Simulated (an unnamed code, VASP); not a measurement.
## TiO in VASP and in the unnamed code

File INCAR:

```
  PREC = Accurate
  ENCUT = 600
  EDIFF = 1E-6
  ISMEAR = 0
  SIGMA = 0.05
  LREAL = F
  LASPH = T
  NELM = 150
  ALGO = Normal
  ISIF = 3
  LWAVE = F
  LCHARG = F
  ISPIN = 2
  MAGMOM = 2 2 0 0
  LORBIT = 11
  LMAXMIX = 4
  GGA = PS
  IBRION = 2
  NSW = 80
  EDIFFG = -0.01
```

File KPOINTS:

```
regular mesh
0
Gamma
  8 8 8
```

File POSCAR:

```
TiO
1.0
    3.6070202965      0.0000000000      0.0000000000
    0.0000000000      3.6070202965      0.0000000000
    0.0000000000      0.0000000000      4.4907487220
Ti O
2 2
Direct
    0.0000000000      0.5000000000      0.0000000000
    0.5000000000      0.0000000000      0.5000000000
    0.0000000000      0.0000000000      0.2500000000
    0.0000000000      0.0000000000      0.7500000000
```

Input for the unnamed code:

```yaml
crystal:
  lattice:
    - [3.6070202965, 0.0, 0.0]
    - [0.0, 3.6070202965, 0.0]
    - [0.0, 0.0, 4.490748722]
  atoms:
    - { symbol: Ti, position: [0.0, 0.5, 0.0], spin: 2.0 }
    - { symbol: Ti, position: [0.5, 0.0, 0.5], spin: 2.0 }
    - { symbol: O, position: [0.0, 0.0, 0.25] }
    - { symbol: O, position: [0.0, 0.0, 0.75] }
basis:
  ecutwfc: 420
  ecutrho_ratio: 4
kpoints:
  mp_grid: { grid: [8, 8, 8] }
hamiltonian:
  xc: pbesol
scf:
  occupations: { method: gaussian, width: 0.05 }
output:
  forces: true
  stress: true
  eigenvalues: true
  populations: true
magnetization:
  spin_polarized: true
relax:
  f_tol: 0.01
  max_steps: 60
  cell: { stress_tol: 0.15 }
```

Alike in both runs: task relaxation of cell and atoms; functional PBEsol; k mesh 8 × 8 × 8; occupations gaussian, width 0.05 eV; collinear spin.

|  | VASP | unnamed code |
| --- | --- | --- |
| version | VASP 6.6.1 | unnamed code |
| potentials or method | VASP PAW PBE potentials, release 64 (Ti_sv, O), cutoff 600 eV | scalar-relativistic, plane waves, PAW |
| valence electrons in the cell | 36 | 36 |

VASP gave:

| Item | Value |
| --- | --- |
| net moment per atom (μB) | 0.00 |
| relaxed volume (Å³/atom) | 12.05 |
| relaxed cell length with the largest relative difference (Å) | 4.868 |

Problem. What did the unnamed code give for the same quantities?

Solution. net moment per atom (μB): 0.00; relaxed volume (Å³/atom): 12.02; relaxed cell length with the largest relative difference (Å): 4.859.

VASP's potentials were made for PBE, not for PBEsol. The unnamed code's warnings: seeded moment not kept.

Noted on VASP's run: the volume moved by over 15 %.
